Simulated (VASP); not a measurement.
# CSO in VASP: further runs, part 2 of 2

VASP 6.6.1.

**4. Single point, PBEsol**

File INCAR:

```
ALGO = Normal ; EDIFF = 1E-6
ENCUT = 520 ; GGA = PS
ISIF = 2 ; ISMEAR = -1
LASPH = True ; LCHARG = False
LREAL = Auto ; LWAVE = False
NBANDS = 120 ; NELM = 60
PREC = Accurate ; SIGMA = 0.05
```

File KPOINTS:

```
k-points
0
Gamma
  1 1 1
```

File POSCAR:

```
CSO
1.0
    9.2707840000      0.0000000000      0.0000000000
    0.0000000000      9.2707840000      0.0000000000
    0.0000000000      0.0000000000      9.2707840000
O C S
12 12 12
Direct
    0.0005069690      0.3151944862      0.2739466263
    0.8367577111     -0.0396083007      0.3430346344
    0.3830420383      0.1787011757      0.6387917138
    0.5244432402      0.8971301672      0.5979321706
    0.1239808845      1.0790673151      0.4177316611
    0.6629644267      0.7638404692     -0.0163955929
    0.4623017859      0.5702538210      0.5493062938
    0.7465172309      0.4699171073      0.6998329375
    0.1222550326      0.1136042000      0.9314638330
    0.6380905865      0.4582676071      0.2500651509
   -0.0311731996      0.6919910981      0.2327850590
    0.6668475935      0.1943417083      0.5117798020
   -0.0032899051      0.3771741419      0.3809170832
    0.8316772346      0.0146697410      0.2273270524
    0.4334908461      0.1731784496      0.7512956833
    0.6457706274      0.8659569676      0.6203898182
    0.1331602592      0.9702631406      0.4866794437
    0.5806197189      0.7967395206      0.0684084539
    0.4180984046      0.5636200779      0.6658983749
    0.7994577373      0.4703054240      0.8178057001
    0.1353607203     -0.0107218548      0.9426710837
    0.5459516692      0.3748442419      0.2751762958
    0.0849442722      0.6513472863      0.2507878514
    0.7414799007      0.1782373530      0.6140149528
   -0.0001617986      0.4454963032      0.5339893584
    0.8305446443      0.1123745306      0.0914593631
    0.4949527462      0.1567504970      0.9087904540
    0.8021435943      0.8179890719      0.6693716518
    0.1721645117      0.8221850493      0.5512694504
    0.4866362974      0.8335864583      0.2054410932
    0.3691165709      0.5427912030      0.8260466429
    0.8706167677      0.4637148271      0.9696590925
    0.1429868283     -0.1766193668      0.9350341891
    0.4224022477      0.2599025066      0.2953795493
    0.2415437572      0.5911905617      0.2660400674
    0.8278587873      0.1395135514      0.7492030879
```

Command:

```
cat potpaw_PBE.64/O/POTCAR potpaw_PBE.64/C/POTCAR potpaw_PBE.64/S/POTCAR > POTCAR
mpirun -np 1 vasp_gam > vasp.out
```

Run time: 2.3 min. Hardware: 1 thread of Intel Xeon Platinum 8375C at 2.90GHz (Ice Lake), shared host; peak memory 0.67 GiB.

Results (log left out):

```yaml
Free_energy: -244.8336 eV
Pressure: 1.6 GPa
Largest_force: 4.701 eV/Å
Band_gap_on_the_k_mesh: 3.81 eV
```

Forces on the atoms (eV/Å):
```
O   -0.114 -0.983 -2.722
O   -0.159 -0.033 -1.198
O   -1.255  0.378 -2.596
O    0.544  0.048 -0.275
O   -0.287 -1.395  1.384
O    2.219 -0.922 -3.090
O    0.299  0.291 -1.459
O    0.540  0.258  2.216
O    0.172  1.246  0.250
O   -0.118 -0.010  0.280
O   -2.097  0.788 -0.166
O    0.690  0.212  0.417
C    0.296  0.788  2.831
C    0.125  0.261  1.612
C    1.039 -0.509  3.339
C    0.779 -0.855  0.917
C    0.627  1.898 -1.956
C   -2.326  0.967  3.969
C   -0.194 -0.528  1.689
C   -0.803 -0.138 -1.581
C   -0.235 -0.427 -0.599
C   -0.559 -0.729 -0.370
C    2.287 -0.860 -0.048
C   -0.960 -0.045 -1.260
S    0.047  0.194 -0.136
S   -0.313 -0.338 -0.330
S   -0.220  0.187 -0.500
S   -1.346  0.054 -0.870
S   -0.254 -0.463  0.672
S    0.192  0.107 -0.829
S   -0.110  0.156 -0.258
S   -0.068  0.090 -0.268
S    0.173 -0.748  0.316
S    0.587  0.714 -0.087
S   -0.198  0.106 -0.058
S    1.001  0.242  0.763
```

Stress tensor (GPa, compression positive):
```
 1.19 -0.26 -0.70
-0.26  1.88  0.57
-0.70  0.57  1.74
```

Levels at points of the mesh, in eV from the valence-band top:
| k point | band 94 | band 95 | band 96 | band 97 | band 98 | band 99 |
| --- | --- | --- | --- | --- | --- | --- |
| (0.00, 0.00, 0.00) | -0.34 | -0.27 | 0.00 | 3.81 | 3.86 | 3.94 |

Caveat: the k points lie up to 0.68 Å⁻¹ apart; the PAW data sets were made with another functional, which shifts forces and pressure a little.

**5. Single point, PBEsol**

File INCAR:

```
PREC     = Accurate       # precision mode
ENCUT    = 520            # plane-wave cutoff, eV
EDIFF    = 1E-7           # SCF threshold, eV
ISMEAR   = -1             # smearing method
SIGMA    = 0.05           # smearing width, eV
LREAL    = Auto         
LASPH    = T              # aspherical terms in the spheres
NELM     = 60             # most SCF steps
ALGO     = Normal         # electronic algorithm
ISIF     = 2              # what is computed and relaxed
LWAVE    = F              # write WAVECAR
LCHARG   = F              # write CHGCAR
GGA      = PS             # functional
NBANDS   = 120            # bands
```

File KPOINTS:

```
Automatic mesh
0
Gamma
  1 1 1
```

File POSCAR:

```
CSO
1.0
    9.2707840000      0.0000000000      0.0000000000
    0.0000000000      9.2707840000      0.0000000000
    0.0000000000      0.0000000000      9.2707840000
O C S
12 12 12
Direct
   -0.0121025363      0.3028977916      0.3051306125
    0.8497986794     -0.0486690230      0.3290768073
    0.3496144447      0.2247382746      0.6694579444
    0.5131173372      0.9356382373      0.5648281742
    0.1428034565      1.0817315990      0.4455286629
    0.6476151316      0.7585874075     -0.0181969508
    0.4465318144      0.5971339641      0.5797783661
    0.7081385997      0.4984260231      0.7278564574
    0.1556718396      0.1204860344      0.9244633464
    0.6481436737      0.4599071664      0.2335401192
   -0.0102148858      0.7009008084      0.2300560557
    0.6974059583      0.1997242089      0.5093096765
   -0.0125339993      0.3741862608      0.4065028373
    0.8415577366     -0.0101285932      0.2056028918
    0.4119069110      0.1861331253      0.7691906100
    0.6233345529      0.8782320891      0.5890548200
    0.1425769385      0.9628851238      0.4997311986
    0.5845568185      0.7996087494      0.0819671777
    0.4028785484      0.5650223325      0.6912899707
    0.7854891237      0.4999685032      0.8315046494
    0.1526947451     -0.0040126056      0.9374611683
    0.5569216153      0.3781449336      0.2572058631
    0.1014477308      0.6469032177      0.2425037624
    0.7661056497      0.1896279754      0.6188904843
   -0.0012943889      0.4526909483      0.5551741902
    0.8260250697      0.0633171909      0.0556047903
    0.4872079859      0.1254586451      0.9071724678
    0.7538413148      0.7896095950      0.6444762385
    0.1682058389      0.8043009092      0.5478177466
    0.5158031942      0.8486445159      0.2339715821
    0.3543281776      0.5118660946      0.8403712135
    0.8880370851      0.4932484674      0.9592176886
    0.1390928750     -0.1688961797      0.9344948604
    0.4288741923      0.2695780637      0.2687582841
    0.2492561578      0.5696821326      0.2475626657
    0.8476197914      0.1647433486      0.7608094418
```

Command:

```
cat potpaw_PBE.64/O/POTCAR potpaw_PBE.64/C/POTCAR potpaw_PBE.64/S/POTCAR > POTCAR
mpirun -np 1 vasp_gam > vasp.out
```

It took 2.6 min on 1 thread of Intel Xeon Platinum 8375C at 2.90GHz (Ice Lake), shared host; peak memory 0.67 GiB.

Results (log left out):

- Free energy: -244.9763 eV
- Pressure: 1.6 GPa
- Largest force: 3.447 eV/Å
- Band gap on the k mesh: 4.15 eV

Forces on the atoms (eV/Å):
```
O   -0.293 -1.043 -2.349
O   -0.072  0.475 -2.596
O   -1.135  0.869 -2.176
O   -0.193  0.424 -0.567
O   -0.420 -2.698  1.601
O    0.143 -0.251 -1.050
O    0.621  0.837 -2.365
O    1.017 -0.048  1.818
O    0.032  1.583  0.260
O    1.427  1.235  0.058
O   -1.800  0.804 -0.002
O    1.425  0.030  1.987
C    0.434  0.888  2.568
C    0.073  0.012  2.999
C    1.076 -1.217  2.078
C   -0.111 -0.588  0.872
C    0.811  2.568 -1.880
C   -0.912  0.653  3.097
C   -0.131 -0.661  1.223
C   -2.025 -0.296 -2.774
C   -0.331 -0.518 -0.474
C   -1.532 -1.316 -0.319
C    1.318 -0.631 -0.243
C   -1.869  0.009 -2.713
S   -0.035  0.243 -0.347
S   -0.036 -0.310  0.135
S    0.278  0.184 -0.067
S    0.300  0.384 -0.492
S   -0.394  0.177  0.308
S    0.545 -0.483 -2.058
S   -0.597 -0.031  1.235
S    0.996  0.039  1.240
S    0.135 -1.090  0.253
S    0.162 -0.072  0.303
S    0.434 -0.163  0.106
S    0.657  0.002  0.335
```

Stress tensor (GPa, compression positive):
```
 1.83  0.03 -0.19
 0.03  1.80 -0.07
-0.19 -0.07  1.18
```

Levels at points of the mesh, in eV from the valence-band top:
```
           k point  band 94  band 95  band 96  band 97  band 98  band 99
(0.00, 0.00, 0.00)    -0.12    -0.10     0.00     4.15     4.22     4.29
```

Caveat: the k points lie up to 0.68 Å⁻¹ apart; the PAW data sets were made with another functional, which shifts forces and pressure a little.
